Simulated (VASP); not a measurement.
# MgS (I4/mmm) in VASP: single point with LDA

Aim: the single point of MgS with LDA.

Everything below comes from runs of VASP 6.6.1. Logs are shortened: lines on timing, memory, paths and dates and some standing lists are left out, and cuts for length are marked.

### 1 The cell of the first run

Symmetry: I4/mmm, No. 139, tetragonal system. The conventional cell has a = 3.813 Å, b = 3.813 Å, c = 4.929 Å, α = 90.00°, β = 90.00°, γ = 90.00°. Within 3.3 Å of Mg (site symmetry 4/mmm) lie 6 S at 2.46 to 2.70 Å. S (site symmetry 4/mmm) has 6 Mg at 2.46 to 2.70 Å within 3.3 Å.

### 2 Single point, LDA

Input file INCAR:

```
SYSTEM = MgS
PREC = Accurate
ENCUT = 600
EDIFF = 1E-6
ISMEAR = 0
SIGMA = 0.1
LREAL = .FALSE.
LASPH = .TRUE.
NELM = 120
ALGO = Normal
ISIF = 2
LWAVE = .FALSE.
LCHARG = .FALSE.
GGA = CA
NBANDS = 16
GGA_COMPAT = .FALSE.
```

Input file KPOINTS:

```
Automatic mesh
0
G
  6 6 4
  0 0 0
```

Input file POSCAR:

```
MgS
1.0
    3.8125226255      0.0000000000      0.0000000000
    0.0000000000      3.8125226255      0.0000000000
    0.0000000000      0.0000000000      4.9292659553
Mg S
2 2
Direct
    0.0000000000      0.0000000000      0.0000000000
    0.5000000000      0.5000000000      0.5000000000
    0.5000000000      0.5000000000      0.0000000000
    0.0000000000      0.0000000000      0.5000000000
```

Potentials or basis: VASP PAW LDA potentials, release 64 (Mg, S).

Launch:

```bash
cat potpaw_LDA.64/Mg/POTCAR potpaw_LDA.64/S/POTCAR > POTCAR
mpirun -np 1 vasp_std > vasp.out
```

OUTCAR:

```text
SYSTEM = MgS
   PREC = Accurate
   ENCUT = 600
   EDIFF = 1E-6
   ISMEAR = 0
   LREAL = .FALSE.
   LASPH = .TRUE.
   NELM = 120
   ISIF = 2
   GGA = CA

 ion  position               nearest neighbor table
   1  0.000  0.000  0.000-   4 2.46   4 2.46   3 2.70   3 2.70   3 2.70   3 2.70   2 3.65   2 3.65
                             2 3.65   2 3.65   2 3.65   2 3.65   2 3.65   2 3.65
   2  0.500  0.500  0.500-   3 2.46   3 2.46   4 2.70   4 2.70   4 2.70   4 2.70   1 3.65   1 3.65
                             1 3.65   1 3.65   1 3.65   1 3.65   1 3.65   1 3.65
   3  0.500  0.500  0.000-   2 2.46   2 2.46   1 2.70   1 2.70   1 2.70   1 2.70
   4  0.000  0.000  0.500-   1 2.46   1 2.46   2 2.70   2 2.70   2 2.70   2 2.70

  LATTYP: Found a simple tetragonal cell.
 ALAT       =     3.8125226255
 C/A-ratio  =     1.2929145449

  Lattice vectors:

 A1 = (   3.8125226255,   0.0000000000,   0.0000000000)
 A2 = (   0.0000000000,   3.8125226255,   0.0000000000)
 A3 = (   0.0000000000,   0.0000000000,   4.9292659553)

Analysis of symmetry for initial positions (statically):
=====================================================================
 Subroutine PRICEL returns following result:

  LATTYP: Found a body centered tetragonal cell.
 ALAT       =     3.8125226255
 C/A-ratio  =     1.2929145449

  Lattice vectors:

 A1 = (  -1.9062613128,  -1.9062613128,  -2.4646329777)
 A2 = (   1.9062613128,   1.9062613128,  -2.4646329776)
 A3 = (   1.9062613128,  -1.9062613127,   2.4646329776)

   2 primitive cells build up your supercell.

 Routine SETGRP: Setting up the symmetry group for a
 simple tetragonal supercell.

 Subroutine GETGRP returns: Found 16 space group operations
 (whereof 16 operations were pure point group operations)
 out of a pool of 16 trial point group operations.

The static configuration has the point symmetry D_4h.

Analysis of symmetry for dynamics (positions and initial velocities):
=====================================================================
 Subroutine PRICEL returns following result:

  LATTYP: Found a body centered tetragonal cell.
 ALAT       =     3.8125226255
 C/A-ratio  =     1.2929145449

  Lattice vectors:

 A1 = (  -1.9062613128,  -1.9062613128,  -2.4646329777)
 A2 = (   1.9062613128,   1.9062613128,  -2.4646329776)
 A3 = (   1.9062613128,  -1.9062613127,   2.4646329776)

   2 primitive cells build up your supercell.

 Routine SETGRP: Setting up the symmetry group for a
 simple tetragonal supercell.

 Subroutine GETGRP returns: Found 16 space group operations
 (whereof 16 operations were pure point group operations)
 out of a pool of 16 trial point group operations.

The dynamic configuration has the point symmetry D_4h.

 Subroutine INISYM returns: Found 16 space group operations
 (whereof 16 operations are pure point group operations),
 and found     2 'primitive' translations

----------------------------------------------------------------------------------------

                                     Primitive cell

  volume of cell :      35.8243

  direct lattice vectors                    reciprocal lattice vectors
    -1.906261313 -1.906261313 -2.464632978     0.000000000 -0.262293525 -0.202869963
     1.906261313  1.906261313 -2.464632978     0.262293525  0.000000000 -0.202869963
     1.906261313 -1.906261313  2.464632978     0.262293525 -0.262293525  0.000000000

  length of vectors
     3.652681221  3.652681221  3.652681221     0.331593298  0.331593298  0.370939061

  position of ions in fractional coordinates (direct lattice)
     0.000000000  0.000000000  0.000000000
     0.500000000  0.500000000  0.000000000

  ion indices of the primitive-cell ions
   primitive index   ion index
                 1           1
                 2           4

----------------------------------------------------------------------------------------

 KPOINTS: Automatic mesh

Automatic generation of k-mesh.
 Grid dimensions read from file:
 generate k-points for:    6    6    4

 Generating k-lattice:

  Cartesian coordinates                     Fractional coordinates (reciprocal lattice)
     0.043715588  0.000000000  0.000000000     0.166666667  0.000000000  0.000000000
     0.000000000  0.043715588  0.000000000     0.000000000  0.166666667  0.000000000
     0.000000000  0.000000000  0.050717491     0.000000000  0.000000000  0.250000000

  Length of vectors
     0.043715588  0.043715588  0.050717491

  Shift w.r.t. Gamma in fractional coordinates (k-lattice)
     0.000000000  0.000000000  0.000000000

 Subroutine IBZKPT returns following result:
 ===========================================

 Found     30 irreducible k-points:

 Following reciprocal coordinates:
            Coordinates               Weight
  0.000000  0.000000  0.000000      1.000000
  0.166667  0.000000  0.000000      4.000000
  0.333333  0.000000  0.000000      4.000000
  0.500000  0.000000  0.000000      2.000000
  0.166667  0.166667  0.000000      4.000000
  0.333333  0.166667  0.000000      8.000000
[... 16 lines left out ...]
  0.333333  0.000000  0.500000      4.000000
  0.500000  0.000000  0.500000      2.000000
 [... further k-points ...]
   k-points           NKPTS =     30   k-points in BZ     NKDIM =     30   number of bands    NBANDS=     16
   number of dos      NEDOS =    301   number of ions     NIONS =      4
   total plane-waves  NPLWV =  36000
   dimension x,y,z NGX =    30 NGY =   30 NGZ =   40
   dimension x,y,z NGXF=    60 NGYF=   60 NGZF=   80
   ions per type =               2   2
   NGX,Y,Z   is equivalent  to a cutoff of  13.08, 13.08, 13.49 a.u.
   NGXF,Y,Z  is equivalent  to a cutoff of  26.16, 26.16, 26.98 a.u.
 SYSTEM =  MgS
   PREC   = accura    normal or accurate (medium, high low for compatibility)
   ISTART =      0    job   : 0-new  1-cont  2-samecut
   ICHARG =      2    charge: 1-file 2-atom 10-const
   ISPIN  =      1    spin polarized calculation?
   LNONCOLLINEAR =      F non collinear calculations
   LSORBIT =      F    spin-orbit coupling
   LASPH  =      T    aspherical Exc in radial PAW
   ENCUT  =  600.0 eV  44.10 Ry    6.64 a.u.   7.61  7.61  9.84*2*pi/ulx,y,z
   NELM   =    120;   NELMIN=  2; NELMDL= -5     # of ELM steps
   EDIFF  = 0.1E-05   stopping-criterion for ELM
   LREAL  =      F    real-space projection
   EDIFFG = 0.1E-04   stopping-criterion for IOM
   NSW    =      0    number of steps for IOM
   IBRION =     -1    ionic relax: 0-MD 1-quasi-New 2-CG
   NFREE  =      0    steps in history (QN), initial steepest desc. (CG)
   ISIF   =      2    stress and relaxation
   ISYM   =      2    0-nonsym 1-usesym 2-fastsym
   POTIM  = 0.5000    time-step for ionic-motion
   TEBEG  =    0.0;   TEEND  =   0.0 temperature during run
   PSTRESS=    0.0 pullay stress
   NELECT =      16.0000    total number of electrons
   NUPDOWN=      -1.0000    fix difference up-down
   EMIN   =  10.00;   EMAX   =-10.00  energy-range for DOS
   EFERMI =   0.00;   METHOD = LEGACY
   ISMEAR =     0;   SIGMA  =   0.10  broadening in eV -4-tet -1-fermi 0-gaus
   EFERMI_NEDOS =   21; number of points for ismear=-14 and -15
   IALGO  =     38    algorithm
   IMIX   =      4    mixing-type and parameters
     AMIX     =   0.40;   BMIX     =  1.00
     AMIX_MAG =   1.60;   BMIX_MAG =  1.00
  volume/ion in A,a.u.               =      17.91       120.88
  Fermi-wavevector in a.u.,A,eV,Ry     =   0.993221  1.876915 13.421977  0.986487
  Thomas-Fermi vector in A             =   2.125087
   LORBIT       =      0    0 simple, 1 ext, 2 COOP (PROOUT), +10 PAW based schemes
   GGA     = CA    functional components
   LHFCALC =     F    Hartree Fock is set to
   AEXX    =    0.0000 exact exchange contribution
   IVDW    =     0    specifies the selected vdW correction
   LEPSILON=     F    determine dielectric tensor
   LRPA    =     F    only Hartree local field effects (RPA)
 non-spin polarized calculation
 Gauss-broadening in eV      SIGMA  =   0.10
  energy-cutoff  :      600.00
  volume of cell :       71.65
 maximum number of plane-waves:      2416
   NGX = 15   NGY = 15   NGZ = 19

 number of electron      15.9999999 magnetization

 Free energy of the ion-electron system (eV)
  ---------------------------------------------------
  ext. energy  EPLUGINS =         0.00000000
  ---------------------------------------------------
  free energy    TOTEN  =       -18.99458868 eV

  energy without entropy =      -18.99458868  energy(sigma->0) =      -18.99458868

 E-fermi :   4.0162     XC(G=0):  -9.9075

 val. band max:        3.5566332109   @ k =   0.0000   0.0000   0.0000
 cond. band min:       5.7536418064   @ k =   0.0000   0.0000   0.0000
 fundamental gap:      2.1970085955
 Fermi energy:         4.0162466331

 k-point     1 :       0.0000    0.0000    0.0000
  band No.  band energies     occupation
      1      -9.1401      2.00000
      2      -7.2932      2.00000
      3      -0.6605      2.00000
      4       1.4899      2.00000
      5       1.4899      2.00000
      6       3.1058      2.00000
[... 8 lines left out ...]
     15      13.0487      0.00000
     16      14.1926      0.00000

 k-point     2 :       0.1667    0.0000    0.0000
  band No.  band energies     occupation
      1      -8.9762      2.00000
      2      -7.3275      2.00000
      3      -0.4598      2.00000
      4       0.7967      2.00000
      5       1.6430      2.00000
      6       2.5150      2.00000
[... 8 lines left out ...]
     15      11.9311      0.00000
     16      13.5841      0.00000

 k-point     3 :       0.3333    0.0000    0.0000
  band No.  band energies     occupation
      1      -8.5319      2.00000
      2      -7.5174      2.00000
      3       0.0008      2.00000
      4       0.1203      2.00000
      5       1.0182      2.00000
      6       1.9981      2.00000
[... 8 lines left out ...]
     15      12.0934      0.00000
     16      12.1282      0.00000

 k-point     4 :       0.5000    0.0000    0.0000
  band No.  band energies     occupation
      1      -7.9637      2.00000
      2      -7.9637      2.00000
      3       0.0632      2.00000
      4       0.0632      2.00000
      5       0.9999      2.00000
      6       0.9999      2.00000
[... 8 lines left out ...]
     15      11.3394      0.00000
     16      11.3394      0.00000

 k-point     5 :       0.1667    0.1667    0.0000
  band No.  band energies     occupation
      1      -8.8199      2.00000
      2      -7.3475      2.00000
      3      -0.2654      2.00000
      4       0.6924      2.00000
      5       1.2346      2.00000
      6       1.9715      2.00000
[... 8 lines left out ...]
     15      12.3393      0.00000
     16      12.5798      0.00000

 k-point     6 :       0.3333    0.1667    0.0000
  band No.  band energies     occupation
      1      -8.4006      2.00000
      2      -7.4929      2.00000
      3      -0.0251      2.00000
      4       0.2913      2.00000
      5       0.7718      2.00000
      6       1.6132      2.00000
[... 8 lines left out ...]
     15      11.7923      0.00000
     16      12.6940      0.00000
[... 267 lines left out ...]
 k-point    21 :       0.0000    0.0000    0.5000
  band No.  band energies     occupation
      1      -8.3113      2.00000
      2      -8.3113      2.00000
      3       0.6430      2.00000
      4       0.6430      2.00000
      5       2.3456      2.00000
      6       2.3456      2.00000
[... 8 lines left out ...]
     15      12.9878      0.00000
     16      12.9878      0.00000

 k-point    22 :       0.1667    0.0000    0.5000
  band No.  band energies     occupation
      1      -8.2067      2.00000
      2      -8.2067      2.00000
      3       0.0469      2.00000
      4       0.0469      2.00000
      5       2.4308      2.00000
      6       2.4308      2.00000
[... 8 lines left out ...]
     15      11.5878      0.00000
     16      11.5878      0.00000

 k-point    23 :       0.3333    0.0000    0.5000
  band No.  band energies     occupation
      1      -7.9760      2.00000
      2      -7.9760      2.00000
      3      -0.9594      2.00000
      4      -0.9594      2.00000
      5       2.6166      2.00000
      6       2.6166      2.00000
[... 8 lines left out ...]
     15      12.5454      0.00000
     16      12.5454      0.00000

 k-point    24 :       0.5000    0.0000    0.5000
  band No.  band energies     occupation
      1      -7.8470      2.00000
      2      -7.8470      2.00000
      3      -1.4099      2.00000
      4      -1.4099      2.00000
      5       2.7189      2.00000
      6       2.7189      2.00000
[... 8 lines left out ...]
     15      13.1224      0.00000
     16      13.1224      0.00000

 [... further k-points ...]
[... 5 lines left out ...]
  --------------------------------------------------------------------------------------
  -------------------------------------------------------------------------------------
  Total       -3.0105053     -3.0105053      1.0771872      0.0000000      0.0000000      0.0000000
  in kB      -67.3198080    -67.3198080     24.0876616      0.0000000      0.0000000      0.0000000
  external PRESSURE =     -36.8506515 kB  Pullay stress =       0.0000000 kB

 VOLUME and BASIS-vectors are now :
 -----------------------------------------------------------------------------
  energy-cutoff  :      600.00
  volume of cell :       71.65
      direct lattice vectors                 reciprocal lattice vectors
     3.812522626  0.000000000  0.000000000     0.262293525  0.000000000  0.000000000
     0.000000000  3.812522626  0.000000000     0.000000000  0.262293525  0.000000000
     0.000000000  0.000000000  4.929265955     0.000000000  0.000000000  0.202869963

 POSITION                                       TOTAL-FORCE (eV/Angst)
 -----------------------------------------------------------------------------------
      0.00000      0.00000      0.00000         0.000000      0.000000      0.000000
      1.90626      1.90626      2.46463         0.000000      0.000000     -0.000000
      1.90626      1.90626      0.00000        -0.000000     -0.000000      0.000000
      0.00000      0.00000      2.46463         0.000000      0.000000      0.000000
 -----------------------------------------------------------------------------------
    total drift:                                0.000000      0.000000      0.000000

  FREE ENERGIE OF THE ION-ELECTRON SYSTEM (eV)
  ---------------------------------------------------
  free  energy   TOTEN  =       -18.9945886787 eV

  energy  without entropy=      -18.9945886787  energy(sigma->0) =      -18.99458868
```

Wall time 38 s (1 thread of Intel Xeon (Emerald Rapids), shared host); peak memory 0.17 GiB.

What came out:

- Free energy: -18.9946 eV
- Pressure: -3.7 GPa
- Band gap on the k mesh: 2.20 eV

Caveat: the stress differs along the axes, from -7 to 2 GPa.
